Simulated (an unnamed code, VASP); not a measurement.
# One calculation of Ta4N, two programs

```
Ta N
1.0
     4.40215    0.00000    0.00000
     0.00000    4.40215    0.00000
     0.00000    0.00000    4.40215
Ta N
4 1
Direct
  0.25818 0.74182 0.74182
  0.74182 0.25818 0.74182
  0.74182 0.74182 0.25818
  0.25818 0.25818 0.25818
  0.00000 0.00000 0.00000
```

Change from the starting cell: species swapped into the SnI4 type (P-43m, No. 215).

Alike in both runs: functional PBE; k mesh 8 × 8 × 8; occupations gaussian, width 0.1 eV; no spin polarisation.

The unnamed code relaxed the structure, and its values are those at the end. VASP's run is a single point on that final structure, the one shown.

```csv
,VASP,unnamed code
version,VASP 6.6.1,unnamed code
potentials or method,"VASP PAW PBE potentials, release 64 (Ta_sv_GW, N)","scalar-relativistic, plane waves, PAW"
plane-wave cutoff (eV),700,420
valence electrons in the cell,57,57
```

|  | VASP | unnamed code | unnamed code less VASP |
| --- | --- | --- | --- |
| gap on the k mesh at the Fermi level (eV) | none | none | - |
| pressure (GPa) | -0.1 | 0.0 | +0.14 |
| rms of the force components (eV/Å) | 0.027 | 0.000 | -0.0273 |

A gap of «none» marks a metal or a gap that the smearing closes.

Neither program's run includes spin-orbit coupling.

How long it took:

|  | unnamed code | VASP |
| --- | --- | --- |
| wall time | 43 s | not given |
| run on | 1 thread | 1 core |
| processor | Intel Xeon Platinum 8259CL (Skylake/Cascade Lake) | Intel Xeon 6975P-C (Granite Rapids) |
| launch command | `dft run input.yaml --threads 1 --pin off --max-ram 2560MiB --backend cpu --events-out ev --progress --plain --runs-dir out` | `mpirun -np 1 vasp_std > vasp.out` |

Each run was timed once on a host shared with other jobs, which can slow it. The unnamed code's time covers its whole relaxation, of 5 steps. The unnamed code was a development build.
